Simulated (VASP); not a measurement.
Here is a VASP 6.6.1 calculation.

File INCAR:

```
SYSTEM = H12CO5
  ALGO = Normal
  EDIFF = 1E-6
  ENCUT = 520
  GGA = PS
  GGA_COMPAT = .FALSE.
  ISIF = 2
  ISMEAR = -1
  LASPH = .TRUE.
  LCHARG = .TRUE.
  LELF = .TRUE.
  LREAL = .FALSE.
  LVHAR = .TRUE.
  LWAVE = .FALSE.
  NBANDS = 38
  NELM = 120
  PREC = Accurate
  SIGMA = 0.05
```

The input KPOINTS:

```
k-points
0
G
  1 1 1
  0 0 0
```

The input POSCAR:

```
H12CO5
1.0
    5.7184790000      0.0000000000      0.0000000000
    0.0000000000      5.7184790000      0.0000000000
    0.0000000000      0.0000000000      5.7184790000
O H C
5 12 1
Direct
    0.9158903967      0.1547264579      0.5342154793
    0.3065675331      0.1134917169      0.0997992648
    0.1570697383      0.5209776935      0.2768393484
    0.1209587375      0.8191164119      0.8359565542
    0.4998706824      0.9039291742      0.5327815316
    0.7553581993      0.0905485532      0.5312076865
    0.9423659683      0.3149089120      0.4783964407
    0.4002462893      0.1124599741     -0.0442949952
    0.1760258278      0.0013814862      0.0489640689
    0.1338292927      0.6047412258      0.1283033478
    0.2049146285      0.3615297005      0.2331738912
    0.0364782314      0.9321709497      0.7363146739
    0.2712434548      0.8263211249      0.7450932320
    0.6956744967      0.6393308430      0.6878752200
    0.4245184777      0.9482941181      0.3819197377
    0.5173753370      0.5609008969      0.4367769821
    0.7941797111      0.7093319745      0.4092521805
    0.6400303297      0.6924043963      0.5145074416
```

Potentials or basis: VASP PAW PBE potentials, release 64 (O, H, C).

Launch:

```bash
$ cat potpaw_PBE.64/O/POTCAR potpaw_PBE.64/H/POTCAR potpaw_PBE.64/C/POTCAR > POTCAR
$ mpirun -np 1 vasp_gam > vasp.out
```

**Question.** Estimate the pressure.

**Answer.** -0.5 GPa.

**Question.** Estimate the largest force.

**Answer.** 2.029 eV/Å.

Forces in eV/Å, atoms in the order of the input:
```
O    0.691 -0.681  0.529
O   -0.137 -0.465  0.203
O   -0.394  0.480  0.288
O    0.271 -0.159 -0.464
O    0.465  0.303  0.343
H   -0.247  0.766 -0.305
H   -0.453 -0.120 -0.130
H   -0.017  0.244  0.439
H    0.831  0.390 -0.068
H   -0.070 -0.208  0.083
H    0.278 -0.250 -0.525
H   -0.603  0.339 -0.176
H   -0.119 -0.332  0.142
H   -0.080  0.045  0.482
H    0.215 -0.232 -0.039
H    0.490 -0.046  0.239
H    0.819  0.418 -0.700
C   -1.939 -0.492 -0.341
```

Caveat: the k points lie up to 1.10 Å⁻¹ apart, too coarse for converged energies, forces and pressures; the atoms stand as in a frame of molecular dynamics; the PAW data sets were made with another functional, which shifts forces and pressure a little.

Run time: the PBEsol single point behind this (18 atoms in its input) took 24 s of wall time on one MPI rank of AMD EPYC 7R43 (Zen 3). The host was shared with other jobs, which can slow a run.
